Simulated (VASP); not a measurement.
Wanted: the native input for a VASP 6.6.1 run.

```
Task                   : single point
Functional             : PBEsol
Potentials or basis    : VASP PAW PBE potentials, release 64 (Mg_sv, O)
Cutoff                 : 840 eV
k mesh                 : 12 × 12 × 12
Occupations            : gaussian, width 0.05 eV
Spin                   : no spin polarisation
Dipole correction      : no
Further INCAR settings : ALGO = Normal; EDIFF = 1e-06; NBANDS = 18
```

The structure of MgO2 lies in POSCAR:

```
MgO2
1.0
    1.6849990668      0.9728346648      3.5813283468
   -1.6849990668      0.9728346648      3.5813283468
    0.0000000000     -1.9456693296      3.5813283468
Mg O
1 2
Direct
    0.0000000000      0.0000000000      0.0000000000
    0.4287860000      0.4287860000      0.4287860000
    0.5712140000      0.5712140000      0.5712140000
```

This cell differs from its parent crystal: strain +0.050 along x and y, +0.025 along z.

One way to write it, as run:

INCAR

```
SYSTEM = MgO2
PREC = Accurate
ENCUT = 840
EDIFF = 1E-6
ISMEAR = 0
SIGMA = 0.05
LREAL = .FALSE.
LASPH = .TRUE.
NELM = 120
ALGO = Normal
ISIF = 2
LWAVE = .FALSE.
LCHARG = .FALSE.
GGA = PS
NBANDS = 18
GGA_COMPAT = .FALSE.
```

KPOINTS

```
regular mesh
0
G
  12 12 12
  0 0 0
```

Potentials or basis: VASP PAW PBE potentials, release 64 (Mg_sv, O).

Command:

```sh
$ cat potpaw_PBE.64/Mg_sv/POTCAR potpaw_PBE.64/O/POTCAR > POTCAR
$ mpirun -np 1 vasp_std > vasp.out
```

Results of the run:

The pressure is -14.9 GPa. The largest force is 0.309 eV/Å and the band gap on the k mesh is 1.84 eV.

Caveat: the cell differs from its parent crystal (strain +0.050 along x and y, +0.025 along z); the cell stands under tension; the PAW data sets were made with another functional, which shifts forces and pressure a little.

Wall time 5.1 min on 1 thread of Intel(R) Xeon(R) Platinum 8488C (Sapphire Rapids), with other jobs on the host, peak memory 0.38 GiB.
